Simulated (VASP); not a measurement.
# SiC (F-43m) in VASP: vibrations by perturbation theory with PBE

Aim: the vibrations by perturbation theory of SiC with PBE.

Program: VASP 6.6.1. These are calculated values, not measurements. Logs are shortened: lines on timing, memory, paths and dates and some standing lists are left out, and cuts for length are marked.

## 1. The cell of the first run

The structure is cubic, space group F-43m (No. 216). The conventional cell has a = 4.089 Å, b = 4.089 Å, c = 4.089 Å, α = 90.00°, β = 90.00°, γ = 90.00°. Si (site symmetry -43m) has 4 C at 1.77 Å within 2.4 Å. Within 2.4 Å of C (site symmetry -43m) lie 4 Si at 1.77 Å.

## 2. Vibrations by perturbation theory, PBE

INCAR reads:

```
SYSTEM = SiC
PREC = Accurate ; ENCUT = 600
EDIFF = 1E-8 ; ISMEAR = 0
SIGMA = 0.01 ; LREAL = .FALSE.
LASPH = .TRUE. ; NELM = 120
ALGO = Normal ; ISIF = 2
LWAVE = .FALSE. ; LCHARG = .TRUE.
GGA = PE ; NBANDS = 11
IBRION = 8 ; NSW = 1
LEPSILON = .TRUE. ; GGA_COMPAT = .FALSE.
```

KPOINTS reads:

```
Automatic mesh
0
G
  8 8 8
  0 0 0
```

POSCAR reads:

```
SiC
1.0
    0.0000000000      2.0446818084      2.0446818084
    2.0446818084      0.0000000000      2.0446818084
    2.0446818084      2.0446818084      0.0000000000
Si C
1 1
Direct
    0.0000000000      0.0000000000      0.0000000000
    0.2500000000      0.2500000000      0.2500000000
```

Potentials or basis: VASP PAW PBE potentials, release 64 (Si, C).

Launch:

```console
$ cat potpaw_PBE.64/Si/POTCAR potpaw_PBE.64/C/POTCAR > POTCAR
$ mpirun -np 1 vasp_std > vasp.out
```

OUTCAR:

```text
SYSTEM = SiC
   PREC = Accurate
   ENCUT = 600
   EDIFF = 1E-8
   ISMEAR = 0
   LREAL = .FALSE.
   LASPH = .TRUE.
   NELM = 120
   ISIF = 2
   GGA = PE
   IBRION = 8
   NSW = 1
   LEPSILON = .TRUE.

 ion  position               nearest neighbor table
   1  0.000  0.000  0.000-   2 1.77   2 1.77   2 1.77   2 1.77
   2  0.250  0.250  0.250-   1 1.77   1 1.77   1 1.77   1 1.77

  LATTYP: Found a face centered cubic cell.
 ALAT       =     4.0893636168

  Lattice vectors:

 A1 = (   0.0000000000,   2.0446818084,   2.0446818084)
 A2 = (   2.0446818084,   0.0000000000,   2.0446818084)
 A3 = (   2.0446818084,   2.0446818084,   0.0000000000)

Analysis of symmetry for initial positions (statically):
=====================================================================
 Subroutine PRICEL returns:
 Original cell was already a primitive cell.

 Routine SETGRP: Setting up the symmetry group for a
 face centered cubic supercell.

 Subroutine GETGRP returns: Found 24 space group operations
 (whereof 24 operations were pure point group operations)
 out of a pool of 48 trial point group operations.

The static configuration has the point symmetry T_d .

Analysis of symmetry for dynamics (positions and initial velocities):
=====================================================================
 Subroutine PRICEL returns:
 Original cell was already a primitive cell.

 Routine SETGRP: Setting up the symmetry group for a
 face centered cubic supercell.

 Subroutine GETGRP returns: Found 24 space group operations
 (whereof 24 operations were pure point group operations)
 out of a pool of 48 trial point group operations.

The dynamic configuration has the point symmetry T_d .

 Subroutine INISYM returns: Found 24 space group operations
 (whereof 24 operations are pure point group operations),
 and found     1 'primitive' translations

----------------------------------------------------------------------------------------

                                     Primitive cell

  volume of cell :      17.0965

  direct lattice vectors                    reciprocal lattice vectors
     0.000000000  2.044681808  2.044681808    -0.244536826  0.244536826  0.244536826
     2.044681808  0.000000000  2.044681808     0.244536826 -0.244536826  0.244536826
     2.044681808  2.044681808  0.000000000     0.244536826  0.244536826 -0.244536826

  length of vectors
     2.891616744  2.891616744  2.891616744     0.423550207  0.423550207  0.423550207

  position of ions in fractional coordinates (direct lattice)
     0.000000000  0.000000000  0.000000000
     0.250000000  0.250000000  0.250000000

  ion indices of the primitive-cell ions
   primitive index   ion index
                 1           1
                 2           2

----------------------------------------------------------------------------------------

 KPOINTS: Automatic mesh

Automatic generation of k-mesh.
 Grid dimensions read from file:
 generate k-points for:    8    8    8

 Generating k-lattice:

[... 484 lines left out ...]

 Free energy of the ion-electron system (eV)
  ---------------------------------------------------
  ---------------------------------------------------
  free energy    TOTEN  =        -0.29068402 eV

  energy without entropy =       -0.29068402

------------------------ aborting loop because EDIFF is reached ----------------------------------------

--------------------------------------- Ionic step        2  -------------------------------------------

------------------------ aborting loop because EDIFF is reached ----------------------------------------

--------------------------------------- Ionic step        3  -------------------------------------------

------------------------ aborting loop because EDIFF is reached ----------------------------------------

 PIEZOELECTRIC TENSOR FIELD DIRECTION 3  (e Angst)
 -----------------------------------------------------------------------------
    -0.00055 -1.13223  0.00000           ( -0.00000 -0.05254  0.00000)
    -1.13223 -0.00055  0.00000           ( -0.05254 -0.00000  0.00000)
     0.00000  0.00000  0.00061           (  0.00000  0.00000 -0.00000)

 PIEZOELECTRIC TENSOR FIELD DIRECTION 3  (C/m^2)
 -----------------------------------------------------------------------------
    -0.00051 -1.06105  0.00000
    -1.06105 -0.00051  0.00000
     0.00000  0.00000  0.00057

--------------------------------------- Ionic step        4  -------------------------------------------

------------------------ aborting loop because EDIFF is reached ----------------------------------------

[... ionic steps 5 to 6 ...]

--------------------------------------- Ionic step        7  -------------------------------------------

 Free energy of the ion-electron system (eV)
  ---------------------------------------------------
  ---------------------------------------------------
  free energy    TOTEN  =        -0.13269121 eV

  energy without entropy =       -0.13269121

------------------------ aborting loop because EDIFF is reached ----------------------------------------

 INTERNAL STRAIN TENSOR  FOR ION    2  DIRECTION 1   (eV/Angst):
 -----------------------------------------------------------------------------
    -0.01281  0.00000  0.00000
     0.00000  0.00573-20.68821
     0.00000-20.68821  0.00573

 MACROSCOPIC STATIC DIELECTRIC TENSOR (including local field effects in DFT)
 ------------------------------------------------------
           6.771162     0.000000     0.000000
           0.000000     6.771162     0.000000
           0.000000     0.000000     6.771162
 ------------------------------------------------------

 PIEZOELECTRIC TENSOR (including local field effects)  for field in x, y, z        (e  Angst)
          XX          YY          ZZ          XY          YZ          ZX
  --------------------------------------------------------------------------------
  x    -0.00000    -0.00000    -0.00000     0.00000    -1.12965     0.00000
  y     0.00000     0.00000     0.00000     0.00000     0.00000    -1.12965
  z     0.00000    -0.00000     0.00000    -1.12965     0.00000     0.00000

 PIEZOELECTRIC TENSOR (including local field effects)  for field in x, y, z        (C/m^2)
          XX          YY          ZZ          XY          YZ          ZX
  --------------------------------------------------------------------------------
  x    -0.00000    -0.00000    -0.00000     0.00000    -1.05863     0.00000
  y     0.00000     0.00000     0.00000     0.00000     0.00000    -1.05863
  z     0.00000    -0.00000     0.00000    -1.05863     0.00000     0.00000

 BORN EFFECTIVE CHARGES (including local field effects) (in |e|, cummulative output)
 ---------------------------------------------------------------------------------
 ion    1
    1     2.82903     0.00000     0.00000
    2    -0.00000     2.82903    -0.00000
    3     0.00000    -0.00000     2.82903
 ion    2
    1    -2.82903     0.00000     0.00000
    2     0.00000    -2.82903     0.00000
    3    -0.00000     0.00000    -2.82903

 INTERNAL STRAIN TENSOR FOR ION    2 for displacements in x,y,z  (eV/Angst):
          X           Y           Z          XY          YZ          ZX
  --------------------------------------------------------------------------------
  x     0.00000     0.00000     0.00000     0.00000   -20.68821     0.00000
  y    -0.00000     0.00000    -0.00000     0.00000     0.00000   -20.68821
  z     0.00000     0.00000     0.00000   -20.68821     0.00000     0.00000

 SECOND DERIVATIVES (NOT SYMMETRIZED)
 ------------------------------------
               1X          1Y          1Z          2X          2Y          2Z
  1X   -29.382826    0.000000    0.000000   29.382826    0.000000    0.000000
  1Y     0.000000  -29.382826    0.000000    0.000000   29.382826    0.000000
  1Z     0.000000    0.000000  -29.382826    0.000000    0.000000   29.382826
  2X    29.389510    0.000000    0.000000  -29.389510    0.000000    0.000000
  2Y     0.000000   29.389510    0.000000    0.000000  -29.389510    0.000000
  2Z     0.000000    0.000000   29.389510    0.000000    0.000000  -29.389510

 Eigenvectors and eigenvalues of the dynamical matrix
 ----------------------------------------------------

   1 f  =   29.218360 THz   183.584370 2PiTHz  974.619579 cm-1   120.837373 meV
             X         Y         Z           dx          dy          dz
      0.000000  0.000000  0.000000     0.000000   -0.547274   -0.000000
      1.022341  1.022341  1.022341    -0.000000    0.836954    0.000000
[... 21 lines left out ...]
   6 f/i=    0.001522 THz     0.009564 2PiTHz    0.050773 cm-1     0.006295 meV
             X         Y         Z           dx          dy          dz
      0.000000  0.000000  0.000000     0.000000    0.000000    0.836954
      1.022341  1.022341  1.022341     0.000000    0.000000    0.547274

--------------------------------------------------------------------------------------------------------

 MACROSCOPIC STATIC DIELECTRIC TENSOR IONIC CONTRIBUTION
 ------------------------------------------------------
           2.882638    -0.000000    -0.000000
          -0.000000     2.882638     0.000000
          -0.000000     0.000000     2.882638
 ------------------------------------------------------

 ELASTIC MODULI CONTR FROM IONIC RELAXATION (kBar)
 Direction    XX          YY          ZZ          XY          YZ          ZX
 --------------------------------------------------------------------------------
 XX          -0.0000      0.0000      0.0000     -0.0000      0.0000      0.0000
 YY           0.0000     -0.0000      0.0000     -0.0000     -0.0000     -0.0000
 ZZ           0.0000      0.0000     -0.0000      0.0000     -0.0000      0.0000
 XY          -0.0000     -0.0000      0.0000  -1304.5249      0.0000      0.0000
 YZ           0.0000     -0.0000     -0.0000      0.0000  -1304.5249      0.0000
 ZX           0.0000     -0.0000      0.0000      0.0000      0.0000  -1304.5249
 --------------------------------------------------------------------------------

 PIEZOELECTRIC TENSOR IONIC CONTR  for field in x, y, z        (C/m^2)
          XX          YY          ZZ          XY          YZ          ZX
  --------------------------------------------------------------------------------
  x    -0.00000     0.00000     0.00000    -0.00000     1.82471    -0.00000
  y    -0.00000     0.00000    -0.00000    -0.00000    -0.00000     1.82471
  z     0.00000     0.00000    -0.00000     1.82471    -0.00000     0.00000
```

It took 1.7 min on 1 thread of Intel Xeon (Emerald Rapids), shared host; peak memory 0.18 GiB.

What came out:

```yaml
Electronic_dielectric_tensor_diagonal: 6.77
Born_charges_mean_of_the_diagonal: Si +2.83; C -2.83 e
Highest_phonon_frequency_at_Γ_LO-TO_splitting_left_out: 975 cm⁻¹
```

Phonon frequencies in cm⁻¹ (negative: imaginary):
```csv
q point,frequencies
"(0.000, 0.000, 0.000)",0 0 0 975 975 975
```

Electronic dielectric tensor:
```
6.77 0.00 0.00
0.00 6.77 0.00
0.00 0.00 6.77
```

Born effective charge tensors (e):
atom 1, Si
```
2.83 0.00 0.00
0.00 2.83 0.00
0.00 0.00 2.83
```
atom 2, C
```
-2.83  0.00  0.00
 0.00 -2.83  0.00
 0.00  0.00 -2.83
```

Caveat: the cell stands under pressure or tension, which shifts response properties.
